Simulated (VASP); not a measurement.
Set up this calculation in VASP 6.6.1, as the native input.

```yaml
Task: single point
Functional: HSE06
Potentials_or_basis: VASP PAW PBE potentials, release 64 (Ga_d, N)
Cutoff: 520 eV
k_mesh: 4 × 4 × 4
Occupations: gaussian, width 0.01 eV
Spin: no spin polarisation
Dipole_correction: no
Grid_for_exact_exchange_PRECFOCK: Normal
Further_INCAR_settings: ALGO = Normal; EDIFF = 1e-06; NBANDS = 16
Share_of_exact_exchange: 0.25
Screening_parameter: 0.2079 1/Å
```

GaN:

```
Ga N
1.0
     0.00000    2.10852    2.10852
     2.10852    0.00000    2.10852
     2.10852    2.10852    0.00000
Ga N
1 1
Direct
  0.00000 0.00000 0.00000
  0.50000 0.50000 0.50000
```

One way to write it, as run:

POSCAR

```
GaN
1.0
    0.0000000000      2.1085152350      2.1085152350
    2.1085152350      0.0000000000      2.1085152350
    2.1085152350      2.1085152350      0.0000000000
Ga N
1 1
Direct
    0.0000000000      0.0000000000      0.0000000000
    0.5000000000      0.5000000000      0.5000000000
```

INCAR.step1

```
SYSTEM = GaN
ALGO     = Normal         ! electronic algorithm
EDIFF    = 1E-5           ! SCF threshold, eV
ENCUT    = 520            ! plane-wave cutoff, eV
GGA      = PE             ! functional
GGA_COMPAT= .FALSE.      
ISIF     = 2              ! what is computed and relaxed
ISMEAR   = 0              ! smearing method
LASPH    = .TRUE.         ! aspherical terms in the spheres
LREAL    = .FALSE.        ! projectors in reciprocal space
LWAVE    = .TRUE.         ! write WAVECAR
NBANDS   = 16             ! bands
NELM     = 120            ! most SCF steps
PREC     = Accurate       ! precision mode
SIGMA    = 0.01           ! smearing width, eV
```

INCAR.step2

```
SYSTEM = GaN
ALGO     = Normal         ! electronic algorithm
EDIFF    = 1E-6           ! SCF threshold, eV
ENCUT    = 520            ! plane-wave cutoff, eV
GGA      = PE             ! functional
GGA_COMPAT= .FALSE.      
HFSCREEN = 0.2079         ! screening, 1/A
ISIF     = 2              ! what is computed and relaxed
ISMEAR   = 0              ! smearing method
ISTART   = 1            
LASPH    = .TRUE.         ! aspherical terms in the spheres
LCHARG   = .TRUE.         ! write CHGCAR
LELF     = .TRUE.         ! ELF
LHFCALC  = .TRUE.         ! exact exchange
LREAL    = .FALSE.        ! projectors in reciprocal space
LVHAR    = .TRUE.       
LWAVE    = .FALSE.        ! write WAVECAR
NBANDS   = 16             ! bands
NELM     = 120            ! most SCF steps
PREC     = Accurate       ! precision mode
PRECFOCK = Normal       
SIGMA    = 0.01           ! smearing width, eV
```

KPOINTS

```
k-points
0
G
  4 4 4
  0 0 0
```

Potentials or basis: VASP PAW PBE potentials, release 64 (Ga_d, N).

The run is started by

```sh
$ cat potpaw_PBE.64/Ga_d/POTCAR potpaw_PBE.64/N/POTCAR > POTCAR
$ cp INCAR.step1 INCAR
$ mpirun -np 1 vasp_std > vasp.out
$ cp INCAR.step2 INCAR
$ mpirun -np 1 vasp_std > vasp.out
```

Results of the run:

| Item | Value |
| --- | --- |
| Pressure | -0.9 GPa |
| Band gap on the k mesh | 2.10 eV (least direct gap 4.20 eV) |

Caveat: the k points lie up to 0.65 Å⁻¹ apart; the structure was generated, so it needn't be the stable form of GaN; the PAW data sets were made with another functional, which shifts forces and pressure a little.

Run time: 2.7 min on 1 thread of Intel(R) Xeon(R) Platinum 8488C (Sapphire Rapids), on a shared host, peak memory 0.25 GiB.
